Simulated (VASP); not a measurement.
**Cr: single point with BLYP**

The system is Cr.

```
Cr
1.0
     2.61751    0.00000    0.00000
    -1.30875    2.26683    0.00000
     0.00000    0.00000    9.29674
Cr
4
Cartesian
  0.0000 0.0000 9.2967
  1.3088 2.2668 4.6484
  0.0000 1.5112 2.3242
  1.3088 0.7556 6.9726
```

This isn't the form of Cr at room conditions, which is bcc.

```json
{
  "Program": "VASP 6.6.1",
  "Task": "single point",
  "Functional": "BLYP",
  "Potentials or basis": "VASP PAW PBE potentials, release 64 (Cr_pv)",
  "Cutoff": "520 eV",
  "k mesh": "16 × 16 × 4",
  "Occupations": "fermi-dirac, width 0.1 eV",
  "Spin": "no spin polarisation"
}
```

| Quantity | Value |
| --- | --- |
| Pressure | -19.1 GPa |
| Band gap on the k mesh | zero (bands 24 and 25 overlap by 1.09 eV) |

Stress tensor (GPa, compression positive):
```
-19.84   0.00   0.00
  0.00 -19.84   0.00
  0.00   0.00 -17.54
```

Levels at points of the mesh, in eV from the Fermi level:
```tsv
k point	band 21	band 22	band 23	band 24	band 25	band 26	band 27	band 28
(0.00, 0.00, 0.00)	-0.35	-0.29	-0.29	-0.16	-0.16	-0.09	-0.09	0.00
(0.50, 0.00, 0.00)	-0.63	-0.30	-0.13	0.76	0.76	1.62	1.80	1.85
(0.00, 0.00, 0.50)	-0.30	-0.30	-0.30	-0.30	-0.16	-0.16	-0.16	-0.16
(0.50, 0.00, 0.50)	0.12	0.12	0.12	0.12	0.51	0.51	1.50	1.50
```

It took 5.1 min on 1 thread of Intel Xeon 8259CL, with other jobs on the host, peak memory 0.25 GiB.

Caveat: the cell stands under tension; the PAW data sets were made with another functional, which shifts forces and pressure a little; the run has no spin polarisation. Spin polarisation is off, so any magnetic state and its effect on volume and gap are missing.
